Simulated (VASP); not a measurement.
Wanted: the native input for a VASP 6.6.1 run.

```yaml
Task: single point
Functional: PBE
Potentials_or_basis: VASP PAW PBE potentials, release 64 (Si, W_sv)
Cutoff: 500 eV
k_mesh: 12 × 12 × 18
Occupations: gaussian, width 0.1 eV
Spin: no spin polarisation
Dipole_correction: no
Further_INCAR_settings: ALGO = Normal; EDIFF = 1e-06; NBANDS = 18
```

The structure of Si2W lies in POSCAR:

```
Si2W
1.0
    4.5369085722      0.0000000000      0.0000000000
   -2.2684542861      3.9290780782      0.0000000000
    0.0000000000      0.0000000000      2.5988837323
Si W
2 1
Direct
    0.3333333333      0.6666666667      0.0000000000
    0.6666666667      0.3333333333      0.0000000000
    0.0000000000      0.0000000000      0.0000000000
```

The cell was generated, and may not be a known phase.

One way to write it, as run:

INCAR

```
PREC = Accurate
ENCUT = 500
EDIFF = 1E-6
ISMEAR = 0
SIGMA = 0.1
LREAL = F
LASPH = T
NELM = 120
ALGO = Normal
ISIF = 2
LWAVE = F
LCHARG = F
GGA = PE
NBANDS = 18
GGA_COMPAT = F
```

KPOINTS

```
Automatic mesh
0
Gamma
  12 12 18
```

Potentials or basis: VASP PAW PBE potentials, release 64 (Si, W_sv).

Launch:

```bash
$ cat potpaw_PBE.64/Si/POTCAR potpaw_PBE.64/W_sv/POTCAR > POTCAR
$ mpirun -np 1 vasp_std > vasp.out
```

It gave:

```yaml
Pressure: 0.1 GPa
Band_gap_on_the_k_mesh: zero (bands 11 and 12 overlap by 3.23 eV)
```

Caveat: spin-orbit coupling is left out, which moves the levels of the heavy elements.

It took 57 s on 1 thread of Intel Xeon 8481C, on a shared host, peak memory 0.27 GiB.
